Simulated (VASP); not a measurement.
# BeS2 (Cmcm) in VASP: single point with PBE

Aim: the single point of BeS2 with PBE.

Everything below comes from runs of VASP 6.6.1. Logs are shortened: lines on timing, memory, paths and dates and some standing lists are left out, and cuts for length are marked.

**1. The cell of the first run**

Symmetry: Cmcm, No. 63, orthorhombic system. Conventional cell: a = 3.502 Å, b = 6.607 Å, c = 8.394 Å, α = 90.00°, β = 90.00°, γ = 90.00°. Within 2.8 Å of Be (site symmetry m2m) lie 7 S at 2.11 to 2.73 Å. Within 2.8 Å of S (site symmetry m2m) lie 3 Be at 2.11 to 2.13 Å and 2 S at 2.40 Å. Within 3.2 Å of S (site symmetry 2/m) lie 2 S at 2.40 Å and 4 Be at 2.73 Å.

The cell was generated, and may not be a known phase.

**2. Single point, PBE**

File INCAR:

```
SYSTEM = BeS2
PREC = Accurate ; ENCUT = 600
EDIFF = 1E-6 ; ISMEAR = 0
SIGMA = 0.2 ; LREAL = .FALSE.
LASPH = .TRUE. ; NELM = 120
ALGO = Normal ; ISIF = 2
LWAVE = .FALSE. ; LCHARG = .FALSE.
GGA = PE ; NBANDS = 23
GGA_COMPAT = .FALSE.
```

File KPOINTS:

```
regular mesh
0
G
  4 4 3
  0 0 0
```

File POSCAR:

```
BeS2
1.0
    1.7508961678     -3.3035425040      0.0000000000
    1.7508961678      3.3035425040      0.0000000000
    0.0000000000      0.0000000000      8.3943794118
Be S
2 4
Direct
   -0.0011406231      1.0011406231      0.7500000000
    1.0011406231     -0.0011406231      0.2500000000
    0.6770685002      0.3229314998      0.7500000000
    0.3229314998      0.6770685002      0.2500000000
    0.5000000000      0.5000000000      0.5000000000
    0.5000000000      0.5000000000      0.0000000000
```

Potentials or basis: VASP PAW PBE potentials, release 64 (Be, S).

Launch:

```
$ cat potpaw_PBE.64/Be/POTCAR potpaw_PBE.64/S/POTCAR > POTCAR
$ mpirun -np 1 vasp_std > vasp.out
```

OUTCAR:

```text
SYSTEM = BeS2
   PREC = Accurate
   ENCUT = 600
   EDIFF = 1E-6
   ISMEAR = 0
   LREAL = .FALSE.
   LASPH = .TRUE.
   NELM = 120
   ISIF = 2
   GGA = PE

 ion  position               nearest neighbor table
   1  0.999  0.001  0.750-   3 2.11   3 2.11   3 2.13
   2  0.001  0.999  0.250-   4 2.11   4 2.11   4 2.13
   3  0.677  0.323  0.750-   1 2.11   1 2.11   1 2.13   6 2.40   5 2.40
   4  0.323  0.677  0.250-   2 2.11   2 2.11   2 2.13   6 2.40   5 2.40
   5  0.500  0.500  0.500-   3 2.40   4 2.40
   6  0.500  0.500  0.000-   3 2.40   4 2.40

  LATTYP: Found a base centered orthorhombic cell.
 ALAT       =     3.5017923356
 B/A-ratio  =     1.8867723653
 C/A-ratio  =     2.3971665385

  Lattice vectors:

 A1 = (   1.7508961678,  -3.3035425040,   0.0000000000)
 A2 = (   1.7508961678,   3.3035425040,   0.0000000000)
 A3 = (   0.0000000000,   0.0000000000,   8.3943794118)

Analysis of symmetry for initial positions (statically):
=====================================================================
 Subroutine PRICEL returns:
 Original cell was already a primitive cell.

 Routine SETGRP: Setting up the symmetry group for a
 base centered orthorhombic supercell.

 Subroutine GETGRP returns: Found  8 space group operations
 (whereof  4 operations were pure point group operations)
 out of a pool of  8 trial point group operations.

The static configuration has the point symmetry C_2h.
 The point group associated with its full space group is D_2h.

Analysis of symmetry for dynamics (positions and initial velocities):
=====================================================================
 Subroutine PRICEL returns:
 Original cell was already a primitive cell.

 Routine SETGRP: Setting up the symmetry group for a
 base centered orthorhombic supercell.

 Subroutine GETGRP returns: Found  8 space group operations
 (whereof  4 operations were pure point group operations)
 out of a pool of  8 trial point group operations.

The dynamic configuration has the point symmetry C_2h.
 The point group associated with its full space group is D_2h.

 Subroutine INISYM returns: Found  8 space group operations
 (whereof  4 operations are pure point group operations),
 and found     1 'primitive' translations

----------------------------------------------------------------------------------------

                                     Primitive cell

  volume of cell :      97.1089

  direct lattice vectors                    reciprocal lattice vectors
     1.750896168 -3.303542504  0.000000000     0.285568047 -0.151352677  0.000000000
     1.750896168  3.303542504  0.000000000     0.285568047  0.151352677  0.000000000
     0.000000000  0.000000000  8.394379412     0.000000000  0.000000000  0.119127329

  length of vectors
     3.738854165  3.738854165  8.394379412     0.323197683  0.323197683  0.119127329

  position of ions in fractional coordinates (direct lattice)
     0.998859377  0.001140623  0.750000000
     0.001140623  0.998859377  0.250000000
     0.677068500  0.322931500  0.750000000
     0.322931500  0.677068500  0.250000000
     0.500000000  0.500000000  0.500000000
     0.500000000  0.500000000  0.000000000

  ion indices of the primitive-cell ions
   primitive index   ion index
                 1           1
                 2           2
                 3           3
                 4           4
                 5           5
                 6           6

----------------------------------------------------------------------------------------

 KPOINTS: regular mesh

Automatic generation of k-mesh.
 Grid dimensions read from file:
 generate k-points for:    4    4    3

 Generating k-lattice:

  Cartesian coordinates                     Fractional coordinates (reciprocal lattice)
     0.071392012 -0.037838169  0.000000000     0.250000000  0.000000000  0.000000000
     0.071392012  0.037838169  0.000000000     0.000000000  0.250000000  0.000000000
     0.000000000  0.000000000  0.039709110     0.000000000  0.000000000  0.333333333

  Length of vectors
     0.080799421  0.080799421  0.039709110

  Shift w.r.t. Gamma in fractional coordinates (k-lattice)
     0.000000000  0.000000000  0.000000000

 Subroutine IBZKPT returns following result:
 ===========================================

 Found     14 irreducible k-points:

 Following reciprocal coordinates:
            Coordinates               Weight
  0.000000  0.000000  0.000000      1.000000
  0.250000  0.000000  0.000000      4.000000
  0.500000  0.000000  0.000000      2.000000
  0.250000  0.250000  0.000000      2.000000
  0.500000  0.250000  0.000000      4.000000
 -0.250000  0.250000  0.000000      2.000000
  0.500000  0.500000  0.000000      1.000000
  0.000000  0.000000  0.333333      2.000000
  0.250000  0.000000  0.333333      8.000000
  0.500000  0.000000  0.333333      4.000000
  0.250000  0.250000  0.333333      4.000000
  0.500000  0.250000  0.333333      8.000000
 -0.250000  0.250000  0.333333      4.000000
  0.500000  0.500000  0.333333      2.000000
   k-points           NKPTS =     14   k-points in BZ     NKDIM =     14   number of bands    NBANDS=     23
   number of dos      NEDOS =    301   number of ions     NIONS =      6
   total plane-waves  NPLWV =  63000
   dimension x,y,z NGX =    30 NGY =   30 NGZ =   70
   dimension x,y,z NGXF=    60 NGYF=   60 NGZF=  140
   ions per type =               2   4
   NGX,Y,Z   is equivalent  to a cutoff of  13.34, 13.34, 13.86 a.u.
   NGXF,Y,Z  is equivalent  to a cutoff of  26.68, 26.68, 27.73 a.u.
 SYSTEM =  BeS2
   PREC   = accura    normal or accurate (medium, high low for compatibility)
   ISTART =      0    job   : 0-new  1-cont  2-samecut
   ICHARG =      2    charge: 1-file 2-atom 10-const
   ISPIN  =      1    spin polarized calculation?
   LNONCOLLINEAR =      F non collinear calculations
   LSORBIT =      F    spin-orbit coupling
   LASPH  =      T    aspherical Exc in radial PAW
   ENCUT  =  600.0 eV  44.10 Ry    6.64 a.u.   7.47  7.47 16.77*2*pi/ulx,y,z
   NELM   =    120;   NELMIN=  2; NELMDL= -5     # of ELM steps
   EDIFF  = 0.1E-05   stopping-criterion for ELM
   LREAL  =      F    real-space projection
   EDIFFG = 0.1E-04   stopping-criterion for IOM
   NSW    =      0    number of steps for IOM
   IBRION =     -1    ionic relax: 0-MD 1-quasi-New 2-CG
   NFREE  =      0    steps in history (QN), initial steepest desc. (CG)
   ISIF   =      2    stress and relaxation
   ISYM   =      2    0-nonsym 1-usesym 2-fastsym
   POTIM  = 0.5000    time-step for ionic-motion
   TEBEG  =    0.0;   TEEND  =   0.0 temperature during run
   PSTRESS=    0.0 pullay stress
   NELECT =      28.0000    total number of electrons
   NUPDOWN=      -1.0000    fix difference up-down
   EMIN   =  10.00;   EMAX   =-10.00  energy-range for DOS
   EFERMI =   0.00;   METHOD = LEGACY
   ISMEAR =     0;   SIGMA  =   0.20  broadening in eV -4-tet -1-fermi 0-gaus
   EFERMI_NEDOS =   21; number of points for ismear=-14 and -15
   IALGO  =     38    algorithm
   IMIX   =      4    mixing-type and parameters
     AMIX     =   0.40;   BMIX     =  1.00
     AMIX_MAG =   1.60;   BMIX_MAG =  1.00
  volume/ion in A,a.u.               =      16.18       109.22
  Fermi-wavevector in a.u.,A,eV,Ry     =   1.081537  2.043808 15.915026  1.169721
  Thomas-Fermi vector in A             =   2.217556
   LORBIT       =      0    0 simple, 1 ext, 2 COOP (PROOUT), +10 PAW based schemes
   GGA     = PE    functional components
   LHFCALC =     F    Hartree Fock is set to
   AEXX    =    0.0000 exact exchange contribution
   IVDW    =     0    specifies the selected vdW correction
   LEPSILON=     F    determine dielectric tensor
   LRPA    =     F    only Hartree local field effects (RPA)
 non-spin polarized calculation
 Gauss-broadening in eV      SIGMA  =   0.20
  energy-cutoff  :      600.00
  volume of cell :       97.11
 maximum number of plane-waves:      3260
 NGX is ok and might be reduce to    30
   NGX = 15   NGY = 15   NGZ = 33

 number of electron      27.9999999 magnetization

 Free energy of the ion-electron system (eV)
  ---------------------------------------------------
  ext. energy  EPLUGINS =         0.00000000
  ---------------------------------------------------
  free energy    TOTEN  =       -24.14456258 eV

  energy without entropy =      -24.12223501  energy(sigma->0) =      -24.13339880

 E-fermi :   5.6496     XC(G=0):  -9.8022

 val. band max:        5.5185960312   @ k =   0.0000   0.0000   0.0000
 cond. band min:       5.6739076271   @ k =  -0.2500   0.2500   0.0000
 fundamental gap:      0.1553115959
 Fermi energy:         5.6496124891

 k-point     1 :       0.0000    0.0000    0.0000
  band No.  band energies     occupation
      1     -10.6416      2.00000
      2      -9.6364      2.00000
      3      -7.9362      2.00000
      4      -5.1857      2.00000
      5      -1.6425      2.00000
      6       0.7758      2.00000
[... 15 lines left out ...]
     22      10.2839      0.00000
     23      10.3206      0.00000

 k-point     2 :       0.2500    0.0000    0.0000
  band No.  band energies     occupation
      1     -10.2226      2.00000
      2      -9.2842      2.00000
      3      -7.5472      2.00000
      4      -5.1513      2.00000
      5      -1.2888      2.00000
      6      -0.7036      2.00000
[... 15 lines left out ...]
     22      11.4813      0.00000
     23      11.6558      0.00000

 k-point     3 :       0.5000    0.0000    0.0000
  band No.  band energies     occupation
      1      -9.6853      2.00000
      2      -8.8732      2.00000
      3      -7.0752      2.00000
      4      -5.2130      2.00000
      5      -2.2374      2.00000
      6      -1.0318      2.00000
[... 15 lines left out ...]
     22      12.5485      0.00000
     23      13.5565      0.00000
[... 235 lines left out ...]
 k-point    13 :      -0.2500    0.2500    0.3333
  band No.  band energies     occupation
      1     -10.0772      2.00000
      2      -9.6685      2.00000
      3      -7.0678      2.00000
      4      -6.0888      2.00000
      5      -1.3667      2.00000
      6      -1.1406      2.00000
[... 15 lines left out ...]
     22      11.0791      0.00000
     23      11.2570      0.00000

 k-point    14 :       0.5000    0.5000    0.3333
  band No.  band energies     occupation
      1      -9.5260      2.00000
      2      -9.2437      2.00000
      3      -6.9567      2.00000
      4      -6.4278      2.00000
      5      -2.3012      2.00000
      6      -1.6771      2.00000
[... 15 lines left out ...]
     22      13.7667      0.00000
     23      14.0155      0.00000

------------------------ aborting loop because EDIFF is reached ----------------------------------------

  FORCE on cell =-STRESS in cart. coord.  units (eV):
  Direction    XX          YY          ZZ          XY          YZ          ZX
  --------------------------------------------------------------------------------------
  -------------------------------------------------------------------------------------
  Total       -0.2586737      0.0088076     -0.0785682      0.0000000      0.0000000      0.0000000
  in kB       -4.2677994      0.1453146     -1.2962798      0.0000000      0.0000000      0.0000000
  external PRESSURE =      -1.8062549 kB  Pullay stress =       0.0000000 kB

 VOLUME and BASIS-vectors are now :
 -----------------------------------------------------------------------------
  energy-cutoff  :      600.00
  volume of cell :       97.11
      direct lattice vectors                 reciprocal lattice vectors
     1.750896168 -3.303542504  0.000000000     0.285568047 -0.151352677  0.000000000
     1.750896168  3.303542504  0.000000000     0.285568047  0.151352677  0.000000000
     0.000000000  0.000000000  8.394379412     0.000000000  0.000000000  0.119127329

 POSITION                                       TOTAL-FORCE (eV/Angst)
 -----------------------------------------------------------------------------------
      1.75090     -3.29601      6.29578         0.000000      0.014044      0.000000
      1.75090      3.29601      2.09859         0.000000     -0.014044     -0.000000
      1.75090     -1.16991      6.29578         0.000000      0.002431     -0.000000
      1.75090      1.16991      2.09859         0.000000     -0.002431     -0.000000
      1.75090      0.00000      4.19719         0.000000     -0.000000     -0.000000
      1.75090      0.00000      0.00000        -0.000000      0.000000     -0.000000
 -----------------------------------------------------------------------------------
    total drift:                                0.000000      0.000000     -0.000000

  FREE ENERGIE OF THE ION-ELECTRON SYSTEM (eV)
  ---------------------------------------------------
  free  energy   TOTEN  =       -24.1445625763 eV

  energy  without entropy=      -24.1222350146  energy(sigma->0) =      -24.13339880
```

Wall time 56 s (1 thread of Intel Xeon 8481C, shared host); peak memory 0.24 GiB.

What came out:

```
Free energy            : -24.1446 eV
Pressure               : -0.2 GPa
Largest force          : 0.014 eV/Å
Band gap on the k mesh : zero (bands 14 and 15 overlap by 0.26 eV)
```

Forces on the atoms (eV/Å):
```
Be   0.000  0.014  0.000
Be   0.000 -0.014  0.000
S    0.000  0.002  0.000
S    0.000 -0.002  0.000
S    0.000  0.000  0.000
S    0.000  0.000  0.000
```

Levels at points of the mesh, in eV from the Fermi level:
```
           k point  band 12  band 13  band 14  band 15  band 16  band 17
(0.00, 0.00, 0.00)    -1.26    -0.79    -0.33    -0.13     1.65     2.81
(0.50, 0.00, 0.00)    -2.30    -1.91    -1.69     0.67     1.37     1.82
(0.50, 0.50, 0.00)    -2.72    -1.35     0.13     0.58     1.84     2.65
```

Caveat: the k points lie up to 0.51 Å⁻¹ apart; semilocal functionals underestimate gaps, and a narrow one can read as zero.

The gap in the log of VASP goes by the Fermi energy; the results here count the filled bands.